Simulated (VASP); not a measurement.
# BaMn2Bi2 (I4/mmm) in VASP: single point with PBEsol

Aim: the single point of BaMn2Bi2 with PBEsol.

All numbers are computed with VASP 6.6.1; they aren't measurements. Logs are shortened: lines on timing, memory, paths and dates and some standing lists are left out, and cuts for length are marked.

### Step 1. The cell of the first run

Symmetry: I4/mmm, No. 139, tetragonal system. The conventional cell has a = 4.493 Å, b = 4.493 Å, c = 14.556 Å, α = 90.00°, β = 90.00°, γ = 90.00°. Within 3.9 Å of Bi (site symmetry 4mm) lie 4 Mn at 2.82 Å and 4 Ba at 3.72 Å and 1 Bi at 3.88 Å. Ba (site symmetry 4/mmm) has 8 Bi at 3.72 Å and 8 Mn at 4.28 Å and 4 Ba at 4.49 Å within 4.9 Å. Within 3.7 Å of Mn (site symmetry -4m2) lie 4 Bi at 2.82 Å and 4 Mn at 3.18 Å.

### Step 2. Single point, PBEsol

Input file INCAR:

```
PREC = Accurate
ENCUT = 520
EDIFF = 1E-7
ISMEAR = -1
SIGMA = 0.05
LREAL = False
LASPH = True
NELM = 100
ALGO = Fast
ISIF = 2
LWAVE = False
LCHARG = True
GGA = PS
LELF = True
LVHAR = True
NBANDS = 41
```

Input file KPOINTS:

```
Automatic mesh
0
Gamma
  8 8 8
```

Input file POSCAR:

```
BaMn2Bi2
1.0
   -2.2462852742      2.2462852742      7.2781801451
    2.2462852742     -2.2462852742      7.2781801451
    2.2462852742      2.2462852742     -7.2781801451
Bi Ba Mn
2 1 2
Direct
    0.6332120000      0.6332120000      0.0000000000
    0.3667880000      0.3667880000      0.0000000000
    0.0000000000      0.0000000000      0.0000000000
    0.7500000000      0.2500000000      0.5000000000
    0.2500000000      0.7500000000      0.5000000000
```

Potentials or basis: VASP PAW PBE potentials, release 64 (Bi_d, Ba_sv, Mn_pv).

On the command line:

```sh
> cat potpaw_PBE.64/Bi_d/POTCAR potpaw_PBE.64/Ba_sv/POTCAR potpaw_PBE.64/Mn_pv/POTCAR > POTCAR
> mpirun -np 1 vasp_std > vasp.out
```

OUTCAR:

```text
PREC = Accurate
   ENCUT = 520
   EDIFF = 1E-7
   ISMEAR = -1
   LREAL = False
   LASPH = True
   NELM = 100
   ISIF = 2
   GGA = PS

 ion  position               nearest neighbor table
   1  0.633  0.633  0.000-   5 2.82   4 2.82   4 2.82   5 2.82   3 3.72   3 3.72   3 3.72   3 3.72
                             2 3.88
   2  0.367  0.367  0.000-   4 2.82   5 2.82   5 2.82   4 2.82   3 3.72   3 3.72   3 3.72   3 3.72
                             1 3.88
   3  0.000  0.000  0.000-   1 3.72   1 3.72   1 3.72   2 3.72   2 3.72   2 3.72   1 3.72   2 3.72

   4  0.750  0.250  0.500-   2 2.82   1 2.82   2 2.82   1 2.82
   5  0.250  0.750  0.500-   2 2.82   1 2.82   2 2.82   1 2.82

  LATTYP: Found a body centered tetragonal cell.
 ALAT       =     4.4925705484
 C/A-ratio  =     3.2400960950

  Lattice vectors:

 A1 = (  -2.2462852742,   2.2462852742,   7.2781801451)
 A2 = (   2.2462852742,  -2.2462852742,   7.2781801451)
 A3 = (   2.2462852742,   2.2462852742,  -7.2781801451)

Analysis of symmetry for initial positions (statically):
=====================================================================
 Subroutine PRICEL returns:
 Original cell was already a primitive cell.

 Routine SETGRP: Setting up the symmetry group for a
 body centered tetragonal supercell.

 Subroutine GETGRP returns: Found 16 space group operations
 (whereof 16 operations were pure point group operations)
 out of a pool of 16 trial point group operations.

The static configuration has the point symmetry D_4h.

Analysis of symmetry for dynamics (positions and initial velocities):
=====================================================================
 Subroutine PRICEL returns:
 Original cell was already a primitive cell.

 Routine SETGRP: Setting up the symmetry group for a
 body centered tetragonal supercell.

 Subroutine GETGRP returns: Found 16 space group operations
 (whereof 16 operations were pure point group operations)
 out of a pool of 16 trial point group operations.

The dynamic configuration has the point symmetry D_4h.

 Subroutine INISYM returns: Found 16 space group operations
 (whereof 16 operations are pure point group operations),
 and found     1 'primitive' translations

----------------------------------------------------------------------------------------

                                     Primitive cell

  volume of cell :     146.8969

  direct lattice vectors                    reciprocal lattice vectors
    -2.246285274  2.246285274  7.278180145     0.000000000  0.222589715  0.068698492
     2.246285274 -2.246285274  7.278180145     0.222589715  0.000000000  0.068698492
     2.246285274  2.246285274 -7.278180145     0.222589715  0.222589715  0.000000000

  length of vectors
     7.941253131  7.941253131  7.941253131     0.232949918  0.232949918  0.314789394

  position of ions in fractional coordinates (direct lattice)
     0.633212000  0.633212000  0.000000000
     0.366788000  0.366788000  0.000000000
     0.000000000  0.000000000  0.000000000
     0.750000000  0.250000000  0.500000000
     0.250000000  0.750000000  0.500000000

  ion indices of the primitive-cell ions
   primitive index   ion index
                 1           1
                 2           2
                 3           3
                 4           4
                 5           5

----------------------------------------------------------------------------------------

 KPOINTS: Automatic mesh

Automatic generation of k-mesh.
 Grid dimensions read from file:
 generate k-points for:    8    8    8

 Generating k-lattice:

  Cartesian coordinates                     Fractional coordinates (reciprocal lattice)
     0.000000000  0.027823714  0.008587311     0.125000000  0.000000000  0.000000000
     0.027823714  0.000000000  0.008587311     0.000000000  0.125000000  0.000000000
     0.027823714  0.027823714  0.000000000     0.000000000  0.000000000  0.125000000

  Length of vectors
     0.029118740  0.029118740  0.039348674

  Shift w.r.t. Gamma in fractional coordinates (k-lattice)
     0.000000000  0.000000000  0.000000000

 Subroutine IBZKPT returns following result:
 ===========================================

 Found     59 irreducible k-points:

 Following reciprocal coordinates:
            Coordinates               Weight
  0.000000  0.000000  0.000000      1.000000
  0.125000  0.000000  0.000000      8.000000
  0.250000  0.000000  0.000000      8.000000
  0.375000  0.000000 -0.000000      8.000000
  0.500000  0.000000  0.000000      4.000000
  0.125000  0.125000  0.000000      8.000000
[... 16 lines left out ...]
  0.250000  0.125000  0.125000     16.000000
  0.375000  0.125000  0.125000      8.000000
 [... further k-points ...]
   k-points           NKPTS =     59   k-points in BZ     NKDIM =     59   number of bands    NBANDS=     41
   number of dos      NEDOS =    301   number of ions     NIONS =      5
   total plane-waves  NPLWV = 216000
   dimension x,y,z NGX =    60 NGY =   60 NGZ =   60
   dimension x,y,z NGXF=   120 NGYF=  120 NGZF=  120
   ions per type =               2   1   2
   NGX,Y,Z   is equivalent  to a cutoff of  12.56, 12.56, 12.56 a.u.
   NGXF,Y,Z  is equivalent  to a cutoff of  25.12, 25.12, 25.12 a.u.
 SYSTEM =  unknown system
   PREC   = accura    normal or accurate (medium, high low for compatibility)
   ISTART =      0    job   : 0-new  1-cont  2-samecut
   ICHARG =      2    charge: 1-file 2-atom 10-const
   ISPIN  =      1    spin polarized calculation?
   LNONCOLLINEAR =      F non collinear calculations
   LSORBIT =      F    spin-orbit coupling
   LASPH  =      T    aspherical Exc in radial PAW
   ENCUT  =  520.0 eV  38.22 Ry    6.18 a.u.  14.77 14.77 14.77*2*pi/ulx,y,z
   NELM   =    100;   NELMIN=  2; NELMDL= -5     # of ELM steps
   EDIFF  = 0.1E-06   stopping-criterion for ELM
   LREAL  =      F    real-space projection
   EDIFFG = 0.1E-05   stopping-criterion for IOM
   NSW    =      0    number of steps for IOM
   IBRION =     -1    ionic relax: 0-MD 1-quasi-New 2-CG
   NFREE  =      0    steps in history (QN), initial steepest desc. (CG)
   ISIF   =      2    stress and relaxation
   ISYM   =      2    0-nonsym 1-usesym 2-fastsym
   POTIM  = 0.5000    time-step for ionic-motion
   TEBEG  =    0.0;   TEEND  =   0.0 temperature during run
   PSTRESS=    0.0 pullay stress
   NELECT =      66.0000    total number of electrons
   NUPDOWN=      -1.0000    fix difference up-down
   EMIN   =  10.00;   EMAX   =-10.00  energy-range for DOS
   EFERMI =   0.00;   METHOD = LEGACY
   ISMEAR =    -1;   SIGMA  =   0.05  broadening in eV -4-tet -1-fermi 0-gaus
   EFERMI_NEDOS =   21; number of points for ismear=-14 and -15
   IALGO  =     68    algorithm
   IMIX   =      4    mixing-type and parameters
     AMIX     =   0.40;   BMIX     =  1.00
     AMIX_MAG =   1.60;   BMIX_MAG =  1.00
  volume/ion in A,a.u.               =      29.38       198.26
  Fermi-wavevector in a.u.,A,eV,Ry     =   1.253868  2.369468 21.390887  1.572186
  Thomas-Fermi vector in A             =   2.387701
   LORBIT       =      0    0 simple, 1 ext, 2 COOP (PROOUT), +10 PAW based schemes
   GGA     = PS    functional components
   LHFCALC =     F    Hartree Fock is set to
   AEXX    =    0.0000 exact exchange contribution
   IVDW    =     0    specifies the selected vdW correction
   LEPSILON=     F    determine dielectric tensor
   LRPA    =     F    only Hartree local field effects (RPA)
 non-spin polarized calculation
 RMM-DIIS sequential band-by-band and
  energy-cutoff  :      520.00
  volume of cell :      146.90
 maximum number of plane-waves:      3988
   NGX = 29   NGY = 29   NGZ = 29

 number of electron      65.9999982 magnetization

 Free energy of the ion-electron system (eV)
  ---------------------------------------------------
  ext. energy  EPLUGINS =         0.00000000
  ---------------------------------------------------
  free energy    TOTEN  =       -27.81234653 eV

  energy without entropy =      -27.69830178  energy(sigma->0) =      -27.75532416

 E-fermi :   5.0722     XC(G=0):  -9.8607

 val. band max:        5.0718625784   @ k =   0.3750   0.2500   0.1250
 cond. band min:       5.0730997867   @ k =  -0.3750  -0.3750   0.1250
 fundamental gap:      0.0012372082
 Fermi energy:         5.0721524944

 k-point     1 :       0.0000    0.0000    0.0000
  band No.  band energies     occupation
      1     -42.3791      2.00000
      2     -42.3791      2.00000
      3     -42.3525      2.00000
      4     -42.3525      2.00000
      5     -42.2705      2.00000
      6     -42.2651      2.00000
[... 33 lines left out ...]
     40       7.0614      0.00000
     41       8.2678      0.00000

 k-point     2 :       0.1250    0.0000    0.0000
  band No.  band energies     occupation
      1     -42.3781      2.00000
      2     -42.3780      2.00000
      3     -42.3535      2.00000
      4     -42.3535      2.00000
      5     -42.2702      2.00000
      6     -42.2653      2.00000
[... 33 lines left out ...]
     40       7.6741      0.00000
     41       9.1055      0.00000

 k-point     3 :       0.2500    0.0000    0.0000
  band No.  band energies     occupation
      1     -42.3753      2.00000
      2     -42.3751      2.00000
      3     -42.3565      2.00000
      4     -42.3564      2.00000
      5     -42.2696      2.00000
      6     -42.2659      2.00000
[... 33 lines left out ...]
     40       7.7614      0.00000
     41       8.2955      0.00000

 k-point     4 :       0.3750    0.0000   -0.0000
  band No.  band energies     occupation
      1     -42.3711      2.00000
      2     -42.3708      2.00000
      3     -42.3609      2.00000
      4     -42.3607      2.00000
      5     -42.2688      2.00000
      6     -42.2667      2.00000
[... 825 lines left out ...]
     40       7.7382      0.00000
     41       8.0080      0.00000

 k-point    23 :       0.2500    0.1250    0.1250
  band No.  band energies     occupation
      1     -42.3799      2.00000
      2     -42.3727      2.00000
      3     -42.3592      2.00000
      4     -42.3520      2.00000
      5     -42.2684      2.00000
      6     -42.2670      2.00000
[... 33 lines left out ...]
     40       7.8095      0.00000
     41       8.2875      0.00000

 k-point    24 :       0.3750    0.1250    0.1250
  band No.  band energies     occupation
      1     -42.3772      2.00000
      2     -42.3772      2.00000
      3     -42.3547      2.00000
      4     -42.3547      2.00000
      5     -42.2677      2.00000
      6     -42.2677      2.00000
[... 33 lines left out ...]
     40       7.7400      0.00000
     41       8.2022      0.00000

 [... further k-points ...]

------------------------ aborting loop because EDIFF is reached ----------------------------------------

  FORCE on cell =-STRESS in cart. coord.  units (eV):
  Direction    XX          YY          ZZ          XY          YZ          ZX
  --------------------------------------------------------------------------------------
  -------------------------------------------------------------------------------------
  Total       -9.7970302     -9.7970302     -8.8251109      0.0000000     -0.0000000      0.0000000
  in kB     -106.8544014   -106.8544014    -96.2538569      0.0000000     -0.0000000      0.0000000
  external PRESSURE =    -103.3208866 kB  Pullay stress =       0.0000000 kB

 VOLUME and BASIS-vectors are now :
 -----------------------------------------------------------------------------
  energy-cutoff  :      520.00
  volume of cell :      146.90
      direct lattice vectors                 reciprocal lattice vectors
    -2.246285274  2.246285274  7.278180145     0.000000000  0.222589715  0.068698492
     2.246285274 -2.246285274  7.278180145     0.222589715  0.000000000  0.068698492
     2.246285274  2.246285274 -7.278180145     0.222589715  0.222589715  0.000000000

 POSITION                                       TOTAL-FORCE (eV/Angst)
 -----------------------------------------------------------------------------------
      0.00000      0.00000      9.21726        -0.000000     -0.000000      1.631361
      0.00000      0.00000      5.33910         0.000000      0.000000     -1.631361
      0.00000      0.00000      0.00000         0.000000      0.000000      0.000000
      0.00000      2.24629      3.63909         0.000000      0.000000      0.000000
      2.24629      0.00000      3.63909         0.000000      0.000000     -0.000000
 -----------------------------------------------------------------------------------
    total drift:                               -0.000000     -0.000000      0.000000

  FREE ENERGIE OF THE ION-ELECTRON SYSTEM (eV)
  ---------------------------------------------------
  free  energy   TOTEN  =       -27.8123465295 eV

  energy  without entropy=      -27.6983017807  energy(sigma->0) =      -27.75532416
```

Wall time 35 min (1 thread of AMD EPYC 7R43 (Zen 3), shared host); peak memory 0.68 GiB.

What came out:

- Free energy: -27.8123 eV
- Pressure: -10.3 GPa
- Largest force: 1.631 eV/Å
- Band gap on the k mesh: zero (bands 33 and 34 overlap by 0.49 eV)

Forces in eV/Å, atoms in the order of the input:
```
Bi   0.000  0.000  1.631
Bi   0.000  0.000 -1.631
Ba   0.000  0.000  0.000
Mn   0.000  0.000  0.000
Mn   0.000  0.000  0.000
```

Levels at points of the mesh, in eV from the Fermi level:
| k point | band 29 | band 30 | band 31 | band 32 | band 33 | band 34 | band 35 | band 36 | band 37 | band 38 |
| --- | --- | --- | --- | --- | --- | --- | --- | --- | --- | --- |
| (0.00, 0.00, 0.00) | -1.13 | -0.47 | -0.20 | 0.21 | 0.21 | 0.28 | 0.34 | 0.70 | 1.31 | 1.89 |
| (0.50, 0.00, 0.00) | -0.48 | -0.45 | -0.42 | -0.38 | -0.22 | -0.21 | 0.36 | 0.70 | 0.85 | 1.78 |
| (0.50, 0.50, 0.00) | -0.84 | -0.83 | -0.78 | -0.68 | -0.15 | -0.07 | 0.09 | 0.09 | 0.80 | 0.84 |
| (0.50, 0.50, 0.50) | -1.13 | -0.60 | -0.50 | 0.00 | 0.28 | 0.34 | 0.34 | 0.70 | 0.83 | 1.68 |

Caveat: the cell stands under tension; the PAW data sets were made with another functional, which shifts forces and pressure a little; spin-orbit coupling is left out, which moves the levels of the heavy elements; the run has no spin polarisation. Spin polarisation is off, so any magnetic state and its effect on volume and gap are missing.
